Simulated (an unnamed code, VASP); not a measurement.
**TaN: VASP beside the unnamed code**

```
Ta N
1.0
     0.00000    2.17384    2.17384
     2.17384    0.00000    2.17384
     2.17384    2.17384    0.00000
Ta N
1 1
Direct
  0.49891 0.50326 0.50109
  0.01403 0.95791 0.98597
```

Change from the starting cell: mode 4 frozen in at -0.122 Å and mode 6 at -0.061 Å (largest displacements).

Alike in both runs: task single point; functional LDA; k mesh 18 × 18 × 18; occupations gaussian, width 0.15 eV; no spin polarisation.

|  | VASP | unnamed code |
| --- | --- | --- |
| version | VASP 6.6.1 | unnamed code |
| potentials or method | VASP PAW LDA potentials, release 64 (Ta_pv, N), cutoff 520 eV | scalar-relativistic, plane waves, PAW |
| valence electrons in the cell | 16 | 18 |

|  | VASP | unnamed code | unnamed code less VASP |
| --- | --- | --- | --- |
| gap on the k mesh at the Fermi level (eV) | none | none | - |
| pressure (GPa) | 6.3 | 4.0 | -2.30 |
| traceless stress, the component that is largest in VASP (GPa) | 5.65 | 5.54 | -0.109 |
| rms of the force components (eV/Å) | 0.859 | 0.846 | -0.0133 |

LDA's correlation is that of Perdew and Zunger in VASP and of Perdew and Wang (1992) in the unnamed code. Atom by atom the forces differ by 0.013 eV/Å (rms over components). A gap of «none» marks a metal or a gap that the smearing closes. VASP's potentials hold 16 valence electrons a cell and the unnamed code's 18, so a difference there can come from the potentials and not from the codes.

Neither program's run includes spin-orbit coupling.

Time and hardware:

- unnamed code: 34 s of wall time on 1 thread of an AMD EPYC 7R43 (Zen 3), started by `dft run input.yaml --threads 1 --pin off --max-ram 2048MiB --backend cpu --events-out ev --progress --plain --runs-dir out`.

Each time is that of a single run on a shared host, so it is rough. A run may also have computed things that aren't shown. The unnamed code was a development build.
